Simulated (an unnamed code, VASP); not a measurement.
GaO: VASP beside the unnamed code

INCAR

```
PREC     = Accurate       # precision mode
ENCUT    = 1340           # plane-wave cutoff, eV
EDIFF    = 1E-7           # SCF threshold, eV
ISMEAR   = 0              # smearing method
SIGMA    = 0.1            # smearing width, eV
LREAL    = False          # projectors in reciprocal space
LASPH    = True           # aspherical terms in the spheres
NELM     = 120            # most SCF steps
ALGO     = Normal         # electronic algorithm
ISIF     = 3              # what is computed and relaxed
LWAVE    = False          # write WAVECAR
LCHARG   = False          # write CHGCAR
GGA      = PE             # functional
IBRION   = 2              # ionic algorithm
NSW      = 90             # ionic steps
EDIFFG   = -0.04          # ionic threshold
GGA_COMPAT= False        
NELMIN   = 4
```

KPOINTS

```
regular mesh
0
Gamma
  6 6 2
```

File POSCAR:

```
GaO
1.0
    2.8810889900      0.0000000000      0.0000000000
   -1.4405445000      2.4950962600      0.0000000000
    0.0000000000      0.0000000000      7.6526044600
Ga O
2 2
Direct
    0.3333333300      0.6666666700      0.2500000000
    0.6666666700      0.3333333300      0.7500000000
    0.3333333300      0.6666666700      0.7500000000
    0.6666666700      0.3333333300      0.2500000000
```

Input for the unnamed code:

```yaml
crystal:
  lattice:
    - [2.88108899, 0.0, 0.0]
    - [-1.4405445, 2.49509626, 0.0]
    - [0.0, 0.0, 7.65260446]
  atoms:
    - { symbol: Ga, position: [0.33333333, 0.66666667, 0.25] }
    - { symbol: Ga, position: [0.66666667, 0.33333333, 0.75] }
    - { symbol: O, position: [0.33333333, 0.66666667, 0.75] }
    - { symbol: O, position: [0.66666667, 0.33333333, 0.25] }
basis:
  ecutwfc: 420
kpoints:
  mp_grid: { grid: [6, 6, 2] }
hamiltonian:
  xc: pbe
scf:
  occupations: { method: gaussian, width: 0.1 }
  lower_state_search: "off"
output:
  forces: true
  stress: true
  eigenvalues: true
relax:
  adjacent_minimum: "off"
  f_tol: 0.04
  max_steps: 70
  cell: { stress_tol: 0.4 }
```

Change from the starting cell: species swapped into the BN type (P6_3/mmc, No. 194).

Alike in both runs: task relaxation of cell and atoms; functional PBE; k mesh 6 × 6 × 2; occupations gaussian, width 0.1 eV; no spin polarisation.

|  | VASP | unnamed code |
| --- | --- | --- |
| version | VASP 6.6.1 | unnamed code |
| potentials or method | VASP PAW PBE potentials, release 64 (Ga_d, O_h) | scalar-relativistic, plane waves, PAW |
| plane-wave cutoff (eV) | 1340 | 420 |
| valence electrons in the cell | 38 | 38 |

VASP gave:

```
gap on the k mesh at the Fermi level, each at its own relaxed structure (eV)  : none
relaxed volume (Å³/atom)                                                      : 16.90
relaxed length of the cell vector where the two differ most in proportion (Å) : 6.583
```

Task: Estimate the unnamed code's values.

Result: gap on the k mesh at the Fermi level, each at its own relaxed structure (eV): none; relaxed volume (Å³/atom): 17.30; relaxed length of the cell vector where the two differ most in proportion (Å): 6.781.

A gap of «none» marks a metal or a gap that the smearing closes.

The k mesh is coarse, so the values compare programs but aren't converged. Noted on VASP's run: the volume moved by over 15 %.

Run times:

- unnamed code: 33 s of wall time on 1 thread of an Intel Xeon at 2.5 GHz (Skylake/Cascade Lake), started by `dft run input.yaml --threads 1 --pin off --max-ram 2560MiB --backend cpu --events-out ev --progress --plain --runs-dir out`.

Each run was timed once on a shared host, so it is rough. The unnamed code's time covers its whole relaxation, of 10 steps. The unnamed code was a development build. These times show the scale of the cost.
